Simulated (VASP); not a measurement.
Wanted: the native input for a VASP 6.6.1 run.

- Task: single point
- Functional: PBE
- Potentials or basis: VASP PAW PBE potentials, release 64 (Na_pv, Zn, N)
- Cutoff: 520 eV
- k mesh: 6 × 6 × 6
- Occupations: gaussian, width 0.1 eV
- Spin: collinear spin, ferromagnetic start
- Starting moments: [0.0, 0.0, 0.0, 0.0, 0.0, 1.0] μB
- Dipole correction: no
- Further INCAR settings: ALGO = Normal; EDIFF = 1e-06; NBANDS = 38

The structure of Na3Zn2N lies in POSCAR:

```
Na3Zn2N
1.0
    6.0616145869      0.0000000000      0.0000000000
   -3.0308072935      5.2495122202      0.0000000000
    0.0000000000      0.0000000000      4.9002953169
Na Zn N
3 2 1
Direct
    0.5000000000      0.0000000000      0.5000000000
    0.0000000000      0.5000000000      0.5000000000
    0.5000000000      0.5000000000      0.5000000000
    0.3333333333      0.6666666667      0.0000000000
    0.6666666667      0.3333333333      0.0000000000
    0.0000000000      0.0000000000      0.0000000000
```

The cell was generated, and may not be a known phase.

These files were run (other wordings do the same):

INCAR

```
PREC = Accurate ; ENCUT = 520
EDIFF = 1E-6 ; ISMEAR = 0
SIGMA = 0.1 ; LREAL = F
LASPH = T ; NELM = 150
ALGO = Normal ; ISIF = 2
LWAVE = F ; LCHARG = T
ISPIN = 2 ; MAGMOM = 0 0 0 0 0 1
LORBIT = 11 ; GGA = PE
LELF = T ; LVHAR = T
NBANDS = 38
```

KPOINTS

```
regular mesh
0
Gamma
  6 6 6
```

Potentials or basis: VASP PAW PBE potentials, release 64 (Na_pv, Zn, N).

Command:

```sh
$ cat potpaw_PBE.64/Na_pv/POTCAR potpaw_PBE.64/Zn/POTCAR potpaw_PBE.64/N/POTCAR > POTCAR
$ mpirun -np 1 vasp_std > vasp.out
```

Results of the run:

* Pressure: 0.0 GPa
* Net moment: 1.38 μB per cell
* Site moments: Na -0.01; Zn -0.03; N +1.26 μB
* Valence electrons inside the program's atomic spheres: Na 6.09; Zn 10.64; N 3.31

Run time: 5.7 min on 1 thread of Intel Xeon 8481C (shared host), peak memory 0.5 GiB.
